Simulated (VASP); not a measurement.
# MgO (Fm-3m) in VASP: settings compared

MgO is run at these levels: PBE, LDA; tasks: single point.

All numbers are computed with VASP 6.6.1; they aren't measurements. Logs are shortened: lines on timing, memory, paths and dates and some standing lists are left out, and cuts for length are marked.

### 1 The cell of the first run

It takes space group Fm-3m (No. 225, cubic). Conventional cell: a = 4.254 Å, b = 4.254 Å, c = 4.254 Å, α = 90.00°, β = 90.00°, γ = 90.00°. Within 2.8 Å of Mg (site symmetry m-3m) lie 6 O at 2.13 Å. O (site symmetry m-3m) has 6 Mg at 2.13 Å within 2.8 Å.

### 2 Single point, PBE

Contents of INCAR:

```
PREC     = Accurate       # precision mode
ENCUT    = 600            # plane-wave cutoff, eV
EDIFF    = 1E-6           # SCF threshold, eV
ISMEAR   = -1             # smearing method
SIGMA    = 0.01           # smearing width, eV
LREAL    = F              # projectors in reciprocal space
LASPH    = T              # aspherical terms in the spheres
NELM     = 120            # most SCF steps
ALGO     = Normal         # electronic algorithm
ISIF     = 2              # what is computed and relaxed
LWAVE    = F              # write WAVECAR
LCHARG   = T              # write CHGCAR
GGA      = PE             # functional
LELF     = T              # ELF
LVHAR    = T            
NBANDS   = 11             # bands
GGA_COMPAT= F
```

Contents of KPOINTS:

```
regular mesh
0
Gamma
  11 11 11
```

Contents of POSCAR:

```
MgO
1.0
    0.0000000000      2.1268037595      2.1268037595
    2.1268037595      0.0000000000      2.1268037595
    2.1268037595      2.1268037595      0.0000000000
Mg O
1 1
Direct
    0.0000000000      0.0000000000      0.0000000000
    0.5000000000      0.5000000000      0.5000000000
```

Potentials or basis: VASP PAW PBE potentials, release 64 (Mg, O).

On the command line:

```sh
$ cat potpaw_PBE.64/Mg/POTCAR potpaw_PBE.64/O/POTCAR > POTCAR
$ mpirun -np 1 vasp_std > vasp.out
```

OUTCAR:

```text
PREC = Accurate
   ENCUT = 600
   EDIFF = 1E-6
   ISMEAR = -1
   LREAL = F
   LASPH = T
   NELM = 120
   ISIF = 2
   GGA = PE

 ion  position               nearest neighbor table
   1  0.000  0.000  0.000-   2 2.13   2 2.13   2 2.13   2 2.13   2 2.13   2 2.13
   2  0.500  0.500  0.500-   1 2.13   1 2.13   1 2.13   1 2.13   1 2.13   1 2.13

  LATTYP: Found a face centered cubic cell.
 ALAT       =     4.2536075190

  Lattice vectors:

 A1 = (   0.0000000000,   2.1268037595,   2.1268037595)
 A2 = (   2.1268037595,   0.0000000000,   2.1268037595)
 A3 = (   2.1268037595,   2.1268037595,   0.0000000000)

Analysis of symmetry for initial positions (statically):
=====================================================================
 Subroutine PRICEL returns:
 Original cell was already a primitive cell.

 Routine SETGRP: Setting up the symmetry group for a
 face centered cubic supercell.

 Subroutine GETGRP returns: Found 48 space group operations
 (whereof 48 operations were pure point group operations)
 out of a pool of 48 trial point group operations.

The static configuration has the point symmetry O_h .

Analysis of symmetry for dynamics (positions and initial velocities):
=====================================================================
 Subroutine PRICEL returns:
 Original cell was already a primitive cell.

 Routine SETGRP: Setting up the symmetry group for a
 face centered cubic supercell.

 Subroutine GETGRP returns: Found 48 space group operations
 (whereof 48 operations were pure point group operations)
 out of a pool of 48 trial point group operations.

The dynamic configuration has the point symmetry O_h .

 Subroutine INISYM returns: Found 48 space group operations
 (whereof 48 operations are pure point group operations),
 and found     1 'primitive' translations

----------------------------------------------------------------------------------------

                                     Primitive cell

  volume of cell :      19.2403

  direct lattice vectors                    reciprocal lattice vectors
     0.000000000  2.126803760  2.126803760    -0.235094563  0.235094563  0.235094563
     2.126803760  0.000000000  2.126803760     0.235094563 -0.235094563  0.235094563
     2.126803760  2.126803760  0.000000000     0.235094563  0.235094563 -0.235094563

  length of vectors
     3.007754721  3.007754721  3.007754721     0.407195727  0.407195727  0.407195727

  position of ions in fractional coordinates (direct lattice)
     0.000000000  0.000000000  0.000000000
     0.500000000  0.500000000  0.500000000

  ion indices of the primitive-cell ions
   primitive index   ion index
                 1           1
                 2           2

----------------------------------------------------------------------------------------

 KPOINTS: regular mesh

Automatic generation of k-mesh.
 Grid dimensions read from file:
 generate k-points for:   11   11   11

 Generating k-lattice:

  Cartesian coordinates                     Fractional coordinates (reciprocal lattice)
    -0.021372233  0.021372233  0.021372233     0.090909091  0.000000000  0.000000000
     0.021372233 -0.021372233  0.021372233     0.000000000  0.090909091  0.000000000
     0.021372233  0.021372233 -0.021372233     0.000000000  0.000000000  0.090909091

  Length of vectors
     0.037017793  0.037017793  0.037017793

  Shift w.r.t. Gamma in fractional coordinates (k-lattice)
     0.000000000  0.000000000  0.000000000

 Subroutine IBZKPT returns following result:
 ===========================================

 Found     56 irreducible k-points:

 Following reciprocal coordinates:
            Coordinates               Weight
  0.000000  0.000000  0.000000      1.000000
  0.090909  0.000000  0.000000      8.000000
  0.181818  0.000000  0.000000      8.000000
  0.272727  0.000000  0.000000      8.000000
  0.363636  0.000000  0.000000      8.000000
  0.454545  0.000000  0.000000      8.000000
[... 16 lines left out ...]
 -0.272727  0.181818  0.000000     24.000000
 -0.181818  0.181818  0.000000     12.000000
 [... further k-points ...]
   k-points           NKPTS =     56   k-points in BZ     NKDIM =     56   number of bands    NBANDS=     11
   number of dos      NEDOS =    301   number of ions     NIONS =      2
   total plane-waves  NPLWV =  13824
   dimension x,y,z NGX =    24 NGY =   24 NGZ =   24
   dimension x,y,z NGXF=    48 NGYF=   48 NGZF=   48
   ions per type =               1   1
   NGX,Y,Z   is equivalent  to a cutoff of  13.27, 13.27, 13.27 a.u.
   NGXF,Y,Z  is equivalent  to a cutoff of  26.53, 26.53, 26.53 a.u.
 SYSTEM =  unknown system
   PREC   = accura    normal or accurate (medium, high low for compatibility)
   ISTART =      0    job   : 0-new  1-cont  2-samecut
   ICHARG =      2    charge: 1-file 2-atom 10-const
   ISPIN  =      1    spin polarized calculation?
   LNONCOLLINEAR =      F non collinear calculations
   LSORBIT =      F    spin-orbit coupling
   LASPH  =      T    aspherical Exc in radial PAW
   ENCUT  =  600.0 eV  44.10 Ry    6.64 a.u.   6.01  6.01  6.01*2*pi/ulx,y,z
   NELM   =    120;   NELMIN=  2; NELMDL= -5     # of ELM steps
   EDIFF  = 0.1E-05   stopping-criterion for ELM
   LREAL  =      F    real-space projection
   EDIFFG = 0.1E-04   stopping-criterion for IOM
   NSW    =      0    number of steps for IOM
   IBRION =     -1    ionic relax: 0-MD 1-quasi-New 2-CG
   NFREE  =      0    steps in history (QN), initial steepest desc. (CG)
   ISIF   =      2    stress and relaxation
   ISYM   =      2    0-nonsym 1-usesym 2-fastsym
   POTIM  = 0.5000    time-step for ionic-motion
   TEBEG  =    0.0;   TEEND  =   0.0 temperature during run
   PSTRESS=    0.0 pullay stress
   NELECT =       8.0000    total number of electrons
   NUPDOWN=      -1.0000    fix difference up-down
   EMIN   =  10.00;   EMAX   =-10.00  energy-range for DOS
   EFERMI =   0.00;   METHOD = LEGACY
   ISMEAR =    -1;   SIGMA  =   0.01  broadening in eV -4-tet -1-fermi 0-gaus
   EFERMI_NEDOS =   21; number of points for ismear=-14 and -15
   IALGO  =     38    algorithm
   IMIX   =      4    mixing-type and parameters
     AMIX     =   0.40;   BMIX     =  1.00
     AMIX_MAG =   1.60;   BMIX_MAG =  1.00
  volume/ion in A,a.u.               =       9.62        64.92
  Fermi-wavevector in a.u.,A,eV,Ry     =   1.221896  2.309048 20.313888  1.493029
  Thomas-Fermi vector in A             =   2.357062
   LORBIT       =      0    0 simple, 1 ext, 2 COOP (PROOUT), +10 PAW based schemes
   GGA     = PE    functional components
   LHFCALC =     F    Hartree Fock is set to
   AEXX    =    0.0000 exact exchange contribution
   IVDW    =     0    specifies the selected vdW correction
   LEPSILON=     F    determine dielectric tensor
   LRPA    =     F    only Hartree local field effects (RPA)
 non-spin polarized calculation
  energy-cutoff  :      600.00
  volume of cell :       19.24
 maximum number of plane-waves:       654
   NGX = 13   NGY = 13   NGZ = 13

 number of electron       8.0000004 magnetization

 Free energy of the ion-electron system (eV)
  ---------------------------------------------------
  ext. energy  EPLUGINS =         0.00000000
  ---------------------------------------------------
  free energy    TOTEN  =       -11.91486177 eV

  energy without entropy =      -11.91486177  energy(sigma->0) =      -11.91486177

 E-fermi :   3.2634     XC(G=0): -10.9400

 val. band max:        2.9675725618   @ k =   0.0000   0.0000   0.0000
 cond. band min:       7.4135890040   @ k =   0.0000   0.0000   0.0000
 fundamental gap:      4.4460164422
 Fermi energy:         3.2633628326

 k-point     1 :       0.0000    0.0000    0.0000
  band No.  band energies     occupation
      1     -14.1468      2.00000
      2       2.9676      2.00000
      3       2.9676      2.00000
      4       2.9676      2.00000
      5       7.4136      0.00000
      6      18.6021      0.00000
      7      18.6021      0.00000
      8      18.6021      0.00000
      9      22.4400      0.00000
     10      24.1826      0.00000
     11      24.1826      0.00000

 k-point     2 :       0.0909    0.0000    0.0000
  band No.  band energies     occupation
      1     -14.0636      2.00000
      2       2.4211      2.00000
      3       2.9144      2.00000
      4       2.9144      2.00000
      5       7.9490      0.00000
      6      17.5183      0.00000
      7      18.7938      0.00000
      8      18.7938      0.00000
      9      23.5051      0.00000
     10      23.5051      0.00000
     11      23.8443      0.00000

 k-point     3 :       0.1818    0.0000    0.0000
  band No.  band energies     occupation
      1     -13.8316      2.00000
      2       1.2762      2.00000
      3       2.7750      2.00000
      4       2.7750      2.00000
      5       9.0263      0.00000
      6      16.0678      0.00000
      7      19.2075      0.00000
      8      19.2075      0.00000
      9      22.7688      0.00000
     10      22.7688      0.00000
     11      24.8155      0.00000

 k-point     4 :       0.2727    0.0000    0.0000
  band No.  band energies     occupation
      1     -13.5046      2.00000
      2       0.0763      2.00000
      3       2.6004      2.00000
      4       2.6004      2.00000
      5       9.9984      0.00000
      6      15.2096      0.00000
      7      19.3748      0.00000
      8      19.3748      0.00000
      9      22.9205      0.00000
     10      22.9205      0.00000
     11      24.3243      0.00000
[... 239 lines left out ...]
 k-point    22 :      -0.3636    0.1818    0.0000
  band No.  band energies     occupation
      1     -12.8955      2.00000
      2      -0.9290      2.00000
      3       1.2987      2.00000
      4       2.2658      2.00000
      5      11.9590      0.00000
      6      14.9003      0.00000
      7      16.7407      0.00000
      8      19.7187      0.00000
      9      23.4385      0.00000
     10      24.1098      0.00000
     11      27.0636      0.00000

 k-point    23 :      -0.2727    0.1818    0.0000
  band No.  band energies     occupation
      1     -13.1162      2.00000
      2      -0.4493      2.00000
      3       1.4704      2.00000
      4       2.4364      2.00000
      5      11.5977      0.00000
      6      14.6673      0.00000
      7      17.2892      0.00000
      8      20.0165      0.00000
      9      22.2842      0.00000
     10      23.9708      0.00000
     11      27.1723      0.00000

 k-point    24 :      -0.1818    0.1818    0.0000
  band No.  band energies     occupation
      1     -13.4061      2.00000
      2       0.1719      2.00000
      3       1.8949      2.00000
      4       2.6163      2.00000
      5      10.7189      0.00000
      6      14.8624      0.00000
      7      18.1186      0.00000
      8      20.5991      0.00000
      9      20.7719      0.00000
     10      23.8927      0.00000
     11      26.9902      0.00000

 [... further k-points ...]

------------------------ aborting loop because EDIFF is reached ----------------------------------------

  FORCE on cell =-STRESS in cart. coord.  units (eV):
  Direction    XX          YY          ZZ          XY          YZ          ZX
  --------------------------------------------------------------------------------------
  -------------------------------------------------------------------------------------
  Total       -0.1208697     -0.1208697     -0.1208697     -0.0000000      0.0000000      0.0000000
  in kB      -10.0650484    -10.0650484    -10.0650484     -0.0000000      0.0000000      0.0000000
  external PRESSURE =     -10.0650484 kB  Pullay stress =       0.0000000 kB

 VOLUME and BASIS-vectors are now :
 -----------------------------------------------------------------------------
  energy-cutoff  :      600.00
  volume of cell :       19.24
      direct lattice vectors                 reciprocal lattice vectors
     0.000000000  2.126803760  2.126803760    -0.235094563  0.235094563  0.235094563
     2.126803760  0.000000000  2.126803760     0.235094563 -0.235094563  0.235094563
     2.126803760  2.126803760  0.000000000     0.235094563  0.235094563 -0.235094563

 POSITION                                       TOTAL-FORCE (eV/Angst)
 -----------------------------------------------------------------------------------
      0.00000      0.00000      0.00000        -0.000000     -0.000000      0.000000
      2.12680      2.12680      2.12680         0.000000      0.000000      0.000000
 -----------------------------------------------------------------------------------
    total drift:                               -0.000000     -0.000000      0.000000

  FREE ENERGIE OF THE ION-ELECTRON SYSTEM (eV)
  ---------------------------------------------------
  free  energy   TOTEN  =       -11.9148617667 eV

  energy  without entropy=      -11.9148617667  energy(sigma->0) =      -11.91486177
```

Run time: 11 s. Hardware: 1 thread of Intel Xeon 8259CL, shared host; peak memory 0.14 GiB.

What came out:

```
Free energy            : -11.9149 eV
Pressure               : -1.0 GPa
Band gap on the k mesh : 4.45 eV
```

Levels at points of the mesh, in eV from the valence-band top:
| k point | band 1 | band 2 | band 3 | band 4 | band 5 | band 6 | band 7 | band 8 |
| --- | --- | --- | --- | --- | --- | --- | --- | --- |
| (0.00, 0.00, 0.00) | -17.11 | 0.00 | 0.00 | 0.00 | 4.45 | 15.63 | 15.63 | 15.63 |

(Continued in part 2 of 2.)
